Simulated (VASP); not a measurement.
# Cu (Im-3m) in VASP: single point with PBEsol

Aim: the single point of Cu with PBEsol.

Program: VASP 6.6.1. These are calculated values, not measurements. Logs are shortened: lines on timing, memory, paths and dates and some standing lists are left out, and cuts for length are marked.

**1. The cell of the first run**

It takes space group Im-3m (No. 229, cubic). Conventional cell: a = 2.832 Å, b = 2.832 Å, c = 2.832 Å, α = 90.00°, β = 90.00°, γ = 90.00°. Cu (site symmetry m-3m) has 14 Cu at 2.45 to 2.83 Å within 3.2 Å.

This isn't the form of Cu at room conditions, which is fcc.

**2. Single point, PBEsol**

INCAR

```
SYSTEM = Cu
ALGO = Normal
EDIFF = 1E-6
ENCUT = 600
GGA = PS
GGA_COMPAT = .False.
ISIF = 2
ISMEAR = 0
LASPH = .True.
LCHARG = .True.
LELF = .True.
LREAL = .False.
LVHAR = .True.
LWAVE = .False.
NBANDS = 12
NELM = 120
PREC = Accurate
SIGMA = 0.1
```

KPOINTS

```
k-points
0
Gamma
  32 32 32
  0 0 0
```

POSCAR

```
Cu
1.0
   -1.4157857642      1.4157857642      1.4157857642
    1.4157857642     -1.4157857642      1.4157857642
    1.4157857642      1.4157857642     -1.4157857642
Cu
1
Direct
    0.0000000000      0.0000000000      0.0000000000
```

Potentials or basis: VASP PAW PBE potentials, release 64 (Cu).

Started as:

```bash
cat potpaw_PBE.64/Cu/POTCAR > POTCAR
mpirun -np 1 vasp_std > vasp.out
```

OUTCAR:

```text
SYSTEM = Cu
   EDIFF = 1E-6
   ENCUT = 600
   GGA = PS
   ISIF = 2
   ISMEAR = 0
   LASPH = .True.
   LREAL = .False.
   NELM = 120
   PREC = Accurate

 ion  position               nearest neighbor table
   1  0.000  0.000  0.000-

  LATTYP: Found a body centered cubic cell.
 ALAT       =     2.8315715284

  Lattice vectors:

 A1 = (  -1.4157857642,   1.4157857642,   1.4157857642)
 A2 = (   1.4157857642,  -1.4157857642,   1.4157857642)
 A3 = (   1.4157857642,   1.4157857642,  -1.4157857642)

Analysis of symmetry for initial positions (statically):
=====================================================================
 Subroutine PRICEL returns:
 Original cell was already a primitive cell.

 Routine SETGRP: Setting up the symmetry group for a
 body centered cubic supercell.

 Subroutine GETGRP returns: Found 48 space group operations
 (whereof 48 operations were pure point group operations)
 out of a pool of 48 trial point group operations.

The static configuration has the point symmetry O_h .

Analysis of symmetry for dynamics (positions and initial velocities):
=====================================================================
 Subroutine PRICEL returns:
 Original cell was already a primitive cell.

 Routine SETGRP: Setting up the symmetry group for a
 body centered cubic supercell.

 Subroutine GETGRP returns: Found 48 space group operations
 (whereof 48 operations were pure point group operations)
 out of a pool of 48 trial point group operations.

The dynamic configuration has the point symmetry O_h .

 Subroutine INISYM returns: Found 48 space group operations
 (whereof 48 operations are pure point group operations),
 and found     1 'primitive' translations

----------------------------------------------------------------------------------------

                                     Primitive cell

  volume of cell :      11.3515

  direct lattice vectors                    reciprocal lattice vectors
    -1.415785764  1.415785764  1.415785764     0.000000000  0.353160777  0.353160777
     1.415785764 -1.415785764  1.415785764     0.353160777  0.000000000  0.353160777
     1.415785764  1.415785764 -1.415785764     0.353160777  0.353160777  0.000000000

  length of vectors
     2.452212876  2.452212876  2.452212876     0.499444760  0.499444760  0.499444760

  position of ions in fractional coordinates (direct lattice)
     0.000000000  0.000000000  0.000000000

  ion indices of the primitive-cell ions
   primitive index   ion index
                 1           1

----------------------------------------------------------------------------------------

 KPOINTS: k-points

Automatic generation of k-mesh.
 Grid dimensions read from file:
 generate k-points for:   32   32   32

 Generating k-lattice:

  Cartesian coordinates                     Fractional coordinates (reciprocal lattice)
     0.000000000  0.011036274  0.011036274     0.031250000  0.000000000  0.000000000
     0.011036274  0.000000000  0.011036274     0.000000000  0.031250000  0.000000000
     0.011036274  0.011036274  0.000000000     0.000000000  0.000000000  0.031250000

  Length of vectors
     0.015607649  0.015607649  0.015607649

  Shift w.r.t. Gamma in fractional coordinates (k-lattice)
     0.000000000  0.000000000  0.000000000

 Subroutine IBZKPT returns following result:
 ===========================================

 Found    897 irreducible k-points:

 Following reciprocal coordinates:
            Coordinates               Weight
  0.000000  0.000000  0.000000      1.000000
  0.031250  0.000000  0.000000     12.000000
  0.062500  0.000000  0.000000     12.000000
  0.093750  0.000000  0.000000     12.000000
  0.125000  0.000000  0.000000     12.000000
  0.156250  0.000000  0.000000     12.000000
[... 16 lines left out ...]
  0.187500  0.031250  0.000000     48.000000
  0.218750  0.031250  0.000000     48.000000
 [... further k-points ...]
   k-points           NKPTS =    897   k-points in BZ     NKDIM =    897   number of bands    NBANDS=     12
   number of dos      NEDOS =    301   number of ions     NIONS =      1
   total plane-waves  NPLWV =   8000
   dimension x,y,z NGX =    20 NGY =   20 NGZ =   20
   dimension x,y,z NGXF=    40 NGYF=   40 NGZF=   40
   ions per type =               1
   NGX,Y,Z   is equivalent  to a cutoff of  13.56, 13.56, 13.56 a.u.
   NGXF,Y,Z  is equivalent  to a cutoff of  27.12, 27.12, 27.12 a.u.
 SYSTEM =  Cu
   PREC   = accura    normal or accurate (medium, high low for compatibility)
   ISTART =      0    job   : 0-new  1-cont  2-samecut
   ICHARG =      2    charge: 1-file 2-atom 10-const
   ISPIN  =      1    spin polarized calculation?
   LNONCOLLINEAR =      F non collinear calculations
   LSORBIT =      F    spin-orbit coupling
   LASPH  =      T    aspherical Exc in radial PAW
   ENCUT  =  600.0 eV  44.10 Ry    6.64 a.u.   4.90  4.90  4.90*2*pi/ulx,y,z
   NELM   =    120;   NELMIN=  2; NELMDL= -5     # of ELM steps
   EDIFF  = 0.1E-05   stopping-criterion for ELM
   LREAL  =      F    real-space projection
   EDIFFG = 0.1E-04   stopping-criterion for IOM
   NSW    =      0    number of steps for IOM
   IBRION =     -1    ionic relax: 0-MD 1-quasi-New 2-CG
   NFREE  =      0    steps in history (QN), initial steepest desc. (CG)
   ISIF   =      2    stress and relaxation
   ISYM   =      2    0-nonsym 1-usesym 2-fastsym
   POTIM  = 0.5000    time-step for ionic-motion
   TEBEG  =    0.0;   TEEND  =   0.0 temperature during run
   PSTRESS=    0.0 pullay stress
   NELECT =      11.0000    total number of electrons
   NUPDOWN=      -1.0000    fix difference up-down
   EMIN   =  10.00;   EMAX   =-10.00  energy-range for DOS
   EFERMI =   0.00;   METHOD = LEGACY
   ISMEAR =     0;   SIGMA  =   0.10  broadening in eV -4-tet -1-fermi 0-gaus
   EFERMI_NEDOS =   21; number of points for ismear=-14 and -15
   IALGO  =     38    algorithm
   IMIX   =      4    mixing-type and parameters
     AMIX     =   0.40;   BMIX     =  1.00
     AMIX_MAG =   1.60;   BMIX_MAG =  1.00
  volume/ion in A,a.u.               =      11.35        76.60
  Fermi-wavevector in a.u.,A,eV,Ry     =   1.620024  3.061402 35.708200  2.624479
  Thomas-Fermi vector in A             =   2.714030
   LORBIT       =      0    0 simple, 1 ext, 2 COOP (PROOUT), +10 PAW based schemes
   GGA     = PS    functional components
   LHFCALC =     F    Hartree Fock is set to
   AEXX    =    0.0000 exact exchange contribution
   IVDW    =     0    specifies the selected vdW correction
   LEPSILON=     F    determine dielectric tensor
   LRPA    =     F    only Hartree local field effects (RPA)
 non-spin polarized calculation
 Gauss-broadening in eV      SIGMA  =   0.10
  energy-cutoff  :      600.00
  volume of cell :       11.35
 maximum number of plane-waves:       394
   NGX =  9   NGY =  9   NGZ =  9

 number of electron      10.9999986 magnetization

 Free energy of the ion-electron system (eV)
  ---------------------------------------------------
  ext. energy  EPLUGINS =         0.00000000
  ---------------------------------------------------
  free energy    TOTEN  =        -4.27097475 eV

  energy without entropy =       -4.26896280  energy(sigma->0) =       -4.26996877

 E-fermi :   7.9008     XC(G=0): -13.1422

 val. band max:        7.8986807235   @ k =   0.3125   0.1250   0.0625
 cond. band min:       7.9052359401   @ k =   0.2812   0.1250   0.0938
 fundamental gap:      0.0065552166
 Fermi energy:         7.9008442537

 k-point     1 :       0.0000    0.0000    0.0000
  band No.  band energies     occupation
      1      -1.7895      2.00000
      2       4.6685      2.00000
      3       4.6685      2.00000
      4       4.6685      2.00000
      5       5.7519      2.00000
      6       5.7519      2.00000
      7      33.3297      0.00000
      8      33.3297      0.00000
      9      33.3297      0.00000
     10      37.2384      0.00000
     11      37.2385      0.00000
     12      37.2399      0.00000

 k-point     2 :       0.0312    0.0000    0.0000
  band No.  band energies     occupation
      1      -1.7507      2.00000
      2       4.6609      2.00000
      3       4.6682      2.00000
      4       4.6839      2.00000
      5       5.7442      2.00000
      6       5.7525      2.00000
      7      32.8744      0.00000
      8      33.2304      0.00000
      9      33.2371      0.00000
     10      36.4155      0.00000
     11      36.4552      0.00000
     12      36.4890      0.00000

 k-point     3 :       0.0625    0.0000    0.0000
  band No.  band energies     occupation
      1      -1.6346      2.00000
      2       4.6383      2.00000
      3       4.6670      2.00000
      4       4.7298      2.00000
      5       5.7223      2.00000
      6       5.7542      2.00000
      7      31.7060      0.00000
      8      32.9153      0.00000
      9      32.9676      0.00000
     10      35.3890      0.00000
     11      35.6322      0.00000
     12      35.8852      0.00000
[... 286 lines left out ...]
 k-point    23 :       0.1875    0.0312    0.0000
  band No.  band energies     occupation
      1      -0.1933      2.00000
      2       4.3928      2.00000
      3       4.5942      2.00000
      4       5.2826      2.00000
      5       5.5804      2.00000
      6       5.7855      2.00000
      7      24.2754      0.00000
      8      29.0560      0.00000
      9      30.4006      0.00000
     10      31.8016      0.00000
     11      34.1037      0.00000
     12      36.6732      0.00000

 k-point    24 :       0.2188    0.0312    0.0000
  band No.  band energies     occupation
      1       0.2832      2.00000
      2       4.3193      2.00000
      3       4.5784      2.00000
      4       5.4558      2.00000
      5       5.5760      2.00000
      6       5.7965      2.00000
      7      22.6116      0.00000
      8      28.3799      0.00000
      9      29.5673      0.00000
     10      31.4320      0.00000
     11      33.8195      0.00000
     12      37.2759      0.00000

 [... further k-points ...]
[... 5 lines left out ...]
  --------------------------------------------------------------------------------------
  -------------------------------------------------------------------------------------
  Total        0.0637925      0.0637925      0.0637925     -0.0000000     -0.0000000      0.0000000
  in kB        9.0038294      9.0038294      9.0038294     -0.0000000     -0.0000000      0.0000000
  external PRESSURE =       9.0038294 kB  Pullay stress =       0.0000000 kB

 VOLUME and BASIS-vectors are now :
 -----------------------------------------------------------------------------
  energy-cutoff  :      600.00
  volume of cell :       11.35
      direct lattice vectors                 reciprocal lattice vectors
    -1.415785764  1.415785764  1.415785764     0.000000000  0.353160777  0.353160777
     1.415785764 -1.415785764  1.415785764     0.353160777  0.000000000  0.353160777
     1.415785764  1.415785764 -1.415785764     0.353160777  0.353160777  0.000000000

 POSITION                                       TOTAL-FORCE (eV/Angst)
 -----------------------------------------------------------------------------------
      0.00000      0.00000      0.00000         0.000000     -0.000000      0.000000
 -----------------------------------------------------------------------------------
    total drift:                                0.000000     -0.000000      0.000000

  FREE ENERGIE OF THE ION-ELECTRON SYSTEM (eV)
  ---------------------------------------------------
  free  energy   TOTEN  =        -4.2709747463 eV

  energy  without entropy=       -4.2689627985  energy(sigma->0) =       -4.26996877
```

Run time: 3.3 min. Hardware: 1 thread of Intel Xeon (Emerald Rapids), shared host; peak memory 0.25 GiB.

What came out:

- Free energy: -4.2710 eV
- Pressure: 0.9 GPa
- Band gap on the k mesh: zero (an odd number of electrons rules out a gap without spin polarisation)

Caveat: the PAW data sets were made with another functional, which shifts forces and pressure a little.
